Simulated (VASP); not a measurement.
A run of VASP 6.6.1:

INCAR

```
  PREC = Accurate
  ENCUT = 500
  EDIFF = 1E-6
  ISMEAR = 0
  SIGMA = 0.05
  LREAL = False
  LASPH = True
  NELM = 120
  ALGO = Normal
  ISIF = 2
  LWAVE = False
  LCHARG = False
  GGA = PS
  NBANDS = 20
  GGA_COMPAT = False
```

The input KPOINTS:

```
Automatic mesh
0
Gamma
  12 12 2
```

Contents of POSCAR:

```
WSe2
1.0
    3.5870326748     -0.1454383561     -0.1270603631
   -1.9194696485      2.9283794625      0.0221268787
   -0.6379232777     -0.2400284462     17.4827389684
W Se
1 2
Direct
    0.0323346495      0.0922877194     -0.0066807507
    0.3162346003      0.5389238062      0.1004236681
    0.3180974169      0.7021218078      0.9062570825
```

Potentials or basis: VASP PAW PBE potentials, release 64 (W_sv, Se).

Run with:

```bash
$ cat potpaw_PBE.64/W_sv/POTCAR potpaw_PBE.64/Se/POTCAR > POTCAR
$ mpirun -np 1 vasp_std > vasp.out
```

Hardware: 1 thread of Oxide Virtual Turin-like Processor (shared host).

Problem. How long does it take, and how much memory?

Solution. Run time: 15 min on 1 thread of Oxide Virtual Turin-like Processor, with other jobs on the host, peak memory 0.62 GiB. Counts: scf iterations 23, k points 148.
